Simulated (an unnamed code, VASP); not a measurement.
# Two plane-wave programs on Hf4F

```
CELL_PARAMETERS angstrom
3.20482 0.00000 0.00000
-1.60241 2.77545 0.00000
0.00000 0.00000 24.52815
ATOMIC_POSITIONS crystal
Hf 0.66667 0.33333 0.16308
Hf 0.33333 0.66667 0.26638
Hf 0.66667 0.33333 0.37330
Hf 0.33333 0.66667 0.47000
F 0.00000 0.00000 0.52422
```

Alike in both runs: task single point; functional PBE; k mesh 9 × 9 × 1; occupations gaussian, width 0.1 eV; no spin polarisation.

|  | VASP | unnamed code |
| --- | --- | --- |
| version | VASP 6.6.1 | unnamed code |
| potentials or method | VASP PAW PBE potentials, release 64 (Hf_pv, F) | scalar-relativistic, plane waves, PAW |
| plane-wave cutoff (eV) | 640 | 420 |
| valence electrons in the cell | 47 | 111 |

```csv
,VASP,unnamed code,unnamed code less VASP
gap on the k mesh at the Fermi level (eV),none,none,-
rms of the force components (eV/Å),0.280,0.270,-0.0096
```

Atom by atom the forces differ by 0.046 eV/Å (rms over components). A gap of «none» marks a metal or a gap that the smearing closes. With one functional, cell and mesh, what is left measures potentials, basis and numerics. VASP's potentials hold 47 valence electrons a cell and the unnamed code's 111, so a difference there can come from the potentials and not from the codes. The unnamed code's warnings: xc potential rough in thin density.

Neither program's run includes spin-orbit coupling.

Time and hardware:

|  | VASP | unnamed code |
| --- | --- | --- |
| wall time | not given | 23 s |
| run on | 4 cores (one MPI rank each) | 1 thread |
| processor | Intel Xeon 6975P-C (Granite Rapids) | Arm Neoverse V2 |
| launch command | `mpirun -np 4 vasp_std > vasp.out` | `dft run input.yaml --threads 1 --pin off --max-ram 3072MiB --backend cpu --events-out ev --progress --plain --runs-dir out` |

Each time is that of a single run on a shared host, so it is rough. A run may also have computed things that aren't shown. The unnamed code was a development build. These times show the scale of the cost.
